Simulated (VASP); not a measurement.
# Tc (Fm-3m) in VASP: notebook

The runs below take Tc through single point, relaxation of volume and atoms at fixed shape, with LDA.

Everything below comes from runs of VASP 6.6.1. Logs are shortened: lines on timing, memory, paths and dates and some standing lists are left out, and cuts for length are marked.

**1. The cell of the first run**

The structure is cubic, space group Fm-3m (No. 225). The conventional cell has a = 3.811 Å, b = 3.811 Å, c = 3.811 Å, α = 90.00°, β = 90.00°, γ = 90.00°. Tc (site symmetry m-3m) has 12 Tc at 2.69 Å within 3.6 Å.

This isn't the form of Tc at room conditions, which is hcp.

**2. Single point, LDA**

Contents of INCAR:

```
ALGO = Normal ; EDIFF = 1E-6
ENCUT = 520 ; GGA = CA
ISIF = 2 ; ISMEAR = -1
LASPH = T ; LCHARG = F
LREAL = F ; LWAVE = F
NBANDS = 34 ; NELM = 60
PREC = Accurate ; SIGMA = 0.05
```

Contents of KPOINTS:

```
k-points
0
Gamma
  7 7 7
```

Contents of POSCAR:

```
Tc
1.0
    3.8112645459      0.0000000000      0.0000000000
    0.0000000000      3.8112645459      0.0000000000
    0.0000000000      0.0000000000      3.8112645459
Tc
4
Direct
    0.0000000000      0.0000000000      0.0000000000
    0.0000000000      0.5000000000      0.5000000000
    0.5000000000      0.0000000000      0.5000000000
    0.5000000000      0.5000000000      0.0000000000
```

Potentials or basis: VASP PAW LDA potentials, release 64 (Tc_pv).

Launch:

```sh
cat potpaw_LDA.64/Tc_pv/POTCAR > POTCAR
mpirun -np 1 vasp_std > vasp.out
```

OUTCAR:

```text
EDIFF = 1E-6
   ENCUT = 520
   GGA = CA
   ISIF = 2
   ISMEAR = -1
   LASPH = T
   LREAL = F
   NELM = 60
   PREC = Accurate

 ion  position               nearest neighbor table
   1  0.000  0.000  0.000-   2 2.69   3 2.69   4 2.69   2 2.69   3 2.69   2 2.69   4 2.69   2 2.69
                             3 2.69   4 2.69   3 2.69   4 2.69
   2  0.000  0.500  0.500-   1 2.69   3 2.69   4 2.69   1 2.69   4 2.69   1 2.69   3 2.69   1 2.69
                             3 2.69   4 2.69   4 2.69   3 2.69
   3  0.500  0.000  0.500-   1 2.69   2 2.69   4 2.69   1 2.69   4 2.69   2 2.69   4 2.69   4 2.69
                             1 2.69   2 2.69   1 2.69   2 2.69
   4  0.500  0.500  0.000-   1 2.69   2 2.69   3 2.69   2 2.69   3 2.69   1 2.69   3 2.69   3 2.69
                             1 2.69   2 2.69   2 2.69   1 2.69

  LATTYP: Found a simple cubic cell.
 ALAT       =     3.8112645459

  Lattice vectors:

 A1 = (   3.8112645459,   0.0000000000,   0.0000000000)
 A2 = (   0.0000000000,   3.8112645459,   0.0000000000)
 A3 = (   0.0000000000,   0.0000000000,   3.8112645459)

Analysis of symmetry for initial positions (statically):
=====================================================================
 Subroutine PRICEL returns following result:

  LATTYP: Found a face centered cubic cell.
 ALAT       =     3.8112645459

  Lattice vectors:

 A1 = (   1.9056322729,  -1.9056322729,   0.0000000000)
 A2 = (   1.9056322729,   0.0000000000,   1.9056322729)
 A3 = (   0.0000000000,  -1.9056322729,   1.9056322730)

   4 primitive cells build up your supercell.

 Routine SETGRP: Setting up the symmetry group for a
 simple cubic supercell.

 Subroutine GETGRP returns: Found 48 space group operations
 (whereof 48 operations were pure point group operations)
 out of a pool of 48 trial point group operations.

The static configuration has the point symmetry O_h .

Analysis of symmetry for dynamics (positions and initial velocities):
=====================================================================
 Subroutine PRICEL returns following result:

  LATTYP: Found a face centered cubic cell.
 ALAT       =     3.8112645459

  Lattice vectors:

 A1 = (   1.9056322729,  -1.9056322729,   0.0000000000)
 A2 = (   1.9056322729,   0.0000000000,   1.9056322729)
 A3 = (   0.0000000000,  -1.9056322729,   1.9056322730)

[... 97 lines left out ...]
   LNONCOLLINEAR =      F non collinear calculations
   LSORBIT =      F    spin-orbit coupling
   LASPH  =      T    aspherical Exc in radial PAW
   ENCUT  =  520.0 eV  38.22 Ry    6.18 a.u.   7.09  7.09  7.09*2*pi/ulx,y,z
   NELM   =     60;   NELMIN=  2; NELMDL= -5     # of ELM steps
   EDIFF  = 0.1E-05   stopping-criterion for ELM
   LREAL  =      F    real-space projection
   EDIFFG = 0.1E-04   stopping-criterion for IOM
   NSW    =      0    number of steps for IOM
   IBRION =     -1    ionic relax: 0-MD 1-quasi-New 2-CG
   NFREE  =      0    steps in history (QN), initial steepest desc. (CG)
   ISIF   =      2    stress and relaxation
   ISYM   =      2    0-nonsym 1-usesym 2-fastsym
   POTIM  = 0.5000    time-step for ionic-motion
   TEBEG  =    0.0;   TEEND  =   0.0 temperature during run
   PSTRESS=    0.0 pullay stress
   NELECT =      52.0000    total number of electrons
   NUPDOWN=      -1.0000    fix difference up-down
   EMIN   =  10.00;   EMAX   =-10.00  energy-range for DOS
   EFERMI =   0.00;   METHOD = LEGACY
   ISMEAR =    -1;   SIGMA  =   0.05  broadening in eV -4-tet -1-fermi 0-gaus
   EFERMI_NEDOS =   21; number of points for ismear=-14 and -15
   IALGO  =     38    algorithm
   IMIX   =      4    mixing-type and parameters
     AMIX     =   0.40;   BMIX     =  1.00
     AMIX_MAG =   1.60;   BMIX_MAG =  1.00
  volume/ion in A,a.u.               =      13.84        93.40
  Fermi-wavevector in a.u.,A,eV,Ry     =   1.603271  3.029742 34.973461  2.570477
  Thomas-Fermi vector in A             =   2.699960
   LORBIT       =      0    0 simple, 1 ext, 2 COOP (PROOUT), +10 PAW based schemes
   GGA     = CA    functional components
   LHFCALC =     F    Hartree Fock is set to
   AEXX    =    0.0000 exact exchange contribution
   IVDW    =     0    specifies the selected vdW correction
   LEPSILON=     F    determine dielectric tensor
   LRPA    =     F    only Hartree local field effects (RPA)
 non-spin polarized calculation
  energy-cutoff  :      520.00
  volume of cell :       55.36
 maximum number of plane-waves:      1503
   NGX = 15   NGY = 15   NGZ = 15

 number of electron      51.9999998 magnetization

 Free energy of the ion-electron system (eV)
  ---------------------------------------------------
  ext. energy  EPLUGINS =         0.00000000
  ---------------------------------------------------
  free energy    TOTEN  =       -46.67594715 eV

  energy without entropy =      -46.63999763  energy(sigma->0) =      -46.65797239

 E-fermi :  13.1983     XC(G=0): -14.2242

 val. band max:       13.1892414765   @ k =   0.4286   0.2857   0.1429
 cond. band min:      13.2607839882   @ k =   0.4286   0.1429   0.1429
 fundamental gap:      0.0715425116
 Fermi energy:        13.1982976139

 k-point     1 :       0.0000    0.0000    0.0000
  band No.  band energies     occupation
      1     -26.1704      2.00000
      2     -26.1704      2.00000
      3     -26.1704      2.00000
      4     -25.3364      2.00000
      5     -25.3364      2.00000
      6     -25.3364      2.00000
[... 729 lines left out ...]
     33      16.3484      0.00000
     34      17.1780      0.00000

------------------------ aborting loop because EDIFF is reached ----------------------------------------

  FORCE on cell =-STRESS in cart. coord.  units (eV):
  Direction    XX          YY          ZZ          XY          YZ          ZX
  --------------------------------------------------------------------------------------
  -------------------------------------------------------------------------------------
  Total        0.0526862      0.0526862      0.0526862      0.0000000      0.0000000      0.0000000
  in kB        1.5247551      1.5247551      1.5247551      0.0000000      0.0000000      0.0000000
  external PRESSURE =       1.5247551 kB  Pullay stress =       0.0000000 kB

 VOLUME and BASIS-vectors are now :
 -----------------------------------------------------------------------------
  energy-cutoff  :      520.00
  volume of cell :       55.36
      direct lattice vectors                 reciprocal lattice vectors
     3.811264546  0.000000000  0.000000000     0.262380107  0.000000000  0.000000000
     0.000000000  3.811264546  0.000000000     0.000000000  0.262380107  0.000000000
     0.000000000  0.000000000  3.811264546     0.000000000  0.000000000  0.262380107

 POSITION                                       TOTAL-FORCE (eV/Angst)
 -----------------------------------------------------------------------------------
      0.00000      0.00000      0.00000         0.000000     -0.000000      0.000000
      0.00000      1.90563      1.90563        -0.000000      0.000000     -0.000000
      1.90563      0.00000      1.90563        -0.000000     -0.000000      0.000000
      1.90563      1.90563      0.00000        -0.000000     -0.000000     -0.000000
 -----------------------------------------------------------------------------------
    total drift:                                0.000000      0.000000      0.000000

  FREE ENERGIE OF THE ION-ELECTRON SYSTEM (eV)
  ---------------------------------------------------
  free  energy   TOTEN  =       -46.6759471502 eV

  energy  without entropy=      -46.6399976281  energy(sigma->0) =      -46.65797239
```

OSZICAR:

```text
N       E                     dE             d eps       ncg     rms          rms(c)
DAV:   1     0.722719885990E+03    0.72272E+03   -0.31419E+04  1432   0.161E+03
DAV:   2    -0.227118150957E+02   -0.74543E+03   -0.72739E+03  1484   0.495E+02
DAV:   3    -0.494333529983E+02   -0.26722E+02   -0.25893E+02  1550   0.106E+02
DAV:   4    -0.498000576803E+02   -0.36670E+00   -0.36509E+00  1462   0.128E+01
DAV:   5    -0.498045976401E+02   -0.45400E-02   -0.45385E-02  1498   0.133E+00    0.305E+01
DAV:   6    -0.470555128630E+02    0.27491E+01   -0.63343E+00  1478   0.178E+01    0.973E+00
DAV:   7    -0.467055218787E+02    0.34999E+00   -0.11373E+00  1536   0.672E+00    0.134E+00
DAV:   8    -0.466759167527E+02    0.29605E-01   -0.30351E-02  1414   0.135E+00    0.600E-02
DAV:   9    -0.466759109262E+02    0.58265E-05   -0.49017E-04  1458   0.145E-01    0.389E-02
DAV:  10    -0.466759470384E+02   -0.36112E-04   -0.52076E-05  1398   0.469E-02    0.189E-02
DAV:  11    -0.466759471502E+02   -0.11172E-06   -0.54603E-06  1250   0.144E-02
   1 F= -.46675947E+02 E0= -.46657972E+02  d E =-.359495E-01
```

stdout:

```text
POSCAR found type information on POSCAR Tc
 POSCAR found :  1 types and       4 ions
 scaLAPACK will be used
 LDA part: xc-table for (Slater(with rela. corr.)+CA(PZ))
 , standard interpolation
 POSCAR, INCAR and KPOINTS ok, starting setup
 FFT: planning ... GRIDC
 FFT: planning ... GRID_SOFT
 FFT: planning ... GRID
 WAVECAR not read
 entering main loop
```

It took 11 s on 1 thread of Intel Xeon 6975P-C (Granite Rapids), shared host; peak memory 0.15 GiB.

What came out:

```yaml
Free_energy: -46.6759 eV
Pressure: 0.2 GPa
Band_gap_on_the_k_mesh: zero (bands 26 and 27 overlap by 3.88 eV)
```

**3. Relaxation of volume and atoms at fixed shape, LDA**

This run uses another cell than the first one, of 14.27 Å³/atom.

Contents of INCAR:

```
ALGO = Normal ; EDIFF = 1E-6
EDIFFG = -0.01 ; ENCUT = 600
IBRION = 2 ; ISIF = 8
ISMEAR = -1 ; LASPH = T
LCHARG = F ; LREAL = F
LWAVE = F ; NELM = 80
NSW = 80 ; PREC = Accurate
SIGMA = 0.05
```

KPOINTS is that of step 2.

Contents of POSCAR:

```
Tc
1.0
    3.8500000000      0.0000000000      0.0000000000
    0.0000000000      3.8500000000      0.0000000000
    0.0000000000      0.0000000000      3.8500000000
Tc
4
Direct
    0.0000000000      0.0000000000      0.0000000000
    0.0000000000      0.5000000000      0.5000000000
    0.5000000000      0.0000000000      0.5000000000
    0.5000000000      0.5000000000      0.0000000000
```

Potentials or basis: VASP PAW LDA potentials, release 64 (Tc_pv).

Launch:

```sh
cat potpaw_LDA.64/Tc_pv/POTCAR > POTCAR
mpirun -np 1 vasp_std > vasp.out
```

It took 34 s on 1 thread of Intel Xeon 6975P-C (Granite Rapids), shared host; peak memory 0.17 GiB.

The run converged. Its results:

| Property | Result |
| --- | --- |
| Free energy | -46.6779 eV |
| Relaxed volume | 13.85 Å³/atom |
| Relaxed cell | a = 3.812 Å, b = 3.812 Å, c = 3.812 Å, α = 90.00°, β = 90.00°, γ = 90.00° |
| Space group after relaxing (to 0.1 Å) | Fm-3m (No. 225) |
| Energy gained by relaxing | 12.6 meV/atom |
| Ionic steps | 4 |
| Pressure after relaxing | 0.0 GPa |
| Band gap on the k mesh | zero (bands 26 and 27 overlap by 3.88 eV) |

The path:
```tsv
step	energy change (eV)	largest force (eV/Å)	pressure (GPa)	volume (Å³)
1	0.0000	0.0000	-9.45	57.07
2	0.5228	0.0000	39.97	50.40
3	-0.0504	0.0000	-0.43	55.47
4	-0.0505	0.0000	-0.04	55.41
```

Final structure:
```xyz
4
Lattice="3.8123 0.0000 0.0000 0.0000 3.8123 0.0000 0.0000 0.0000 3.8123" Properties=species:S:1:pos:R:3 pbc="T T T"
Tc    0.0000    3.8123    0.0000
Tc    3.8123    1.9062    1.9062
Tc    1.9062    3.8123    1.9062
Tc    1.9062    1.9062    3.8123
```

Levels at points of the mesh, in eV from the Fermi level:
```csv
k point,band 23,band 24,band 25,band 26,band 27,band 28
"(0.00, 0.00, 0.00)",0.95,0.95,3.06,3.06,3.06,3.76
```

The gap in the log of VASP goes by the Fermi energy; the results here count the filled bands.